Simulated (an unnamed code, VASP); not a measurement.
# Ga: VASP beside the unnamed code

```
CELL_PARAMETERS angstrom
-1.40015 1.40015 2.26034
1.40015 -1.40015 2.26034
1.40015 1.40015 -2.26034
ATOMIC_POSITIONS crystal
Ga 0.00000 0.00000 0.00000
```

Alike in both runs: functional PBEsol; k mesh 20 × 20 × 20; occupations gaussian, width 0.1 eV; no spin polarisation.

The unnamed code relaxed the structure, and its values are those at the end. VASP's run is a single point on that final structure, the one shown.

```csv
,VASP,unnamed code
version,VASP 6.6.1,unnamed code
potentials or method,"VASP PAW PBE potentials, release 64 (Ga_d)","scalar-relativistic, plane waves, PAW"
plane-wave cutoff (eV),520,420
valence electrons in the cell,13,13
```

|  | VASP | unnamed code | unnamed code less VASP |
| --- | --- | --- | --- |
| gap on the k mesh at the Fermi level (eV) | none | none | - |
| pressure (GPa) | 0.0 | 0.0 | +0.04 |

VASP's potentials were made for PBE, not for PBEsol. A gap of «none» marks a metal or a gap that the smearing closes. With one functional, cell and mesh, what is left measures potentials, basis and numerics.

Run times:

|  | VASP | unnamed code |
| --- | --- | --- |
| wall time | not given | 21 s |
| run on | 1 core | 1 thread |
| processor | Intel Xeon Platinum 8488C (Sapphire Rapids) | Intel Xeon 6975P-C (Granite Rapids) |
| launch command | `mpirun -np 1 vasp_std > vasp.out` | `dft run input.yaml --threads 1 --pin off --max-ram 2560MiB --backend cpu --events-out ev --progress --plain --runs-dir out` |

Each run was timed once on a shared host, so it is rough. The unnamed code's time covers its whole relaxation, of 5 steps. The unnamed code was a development build. These times show the scale of the cost.
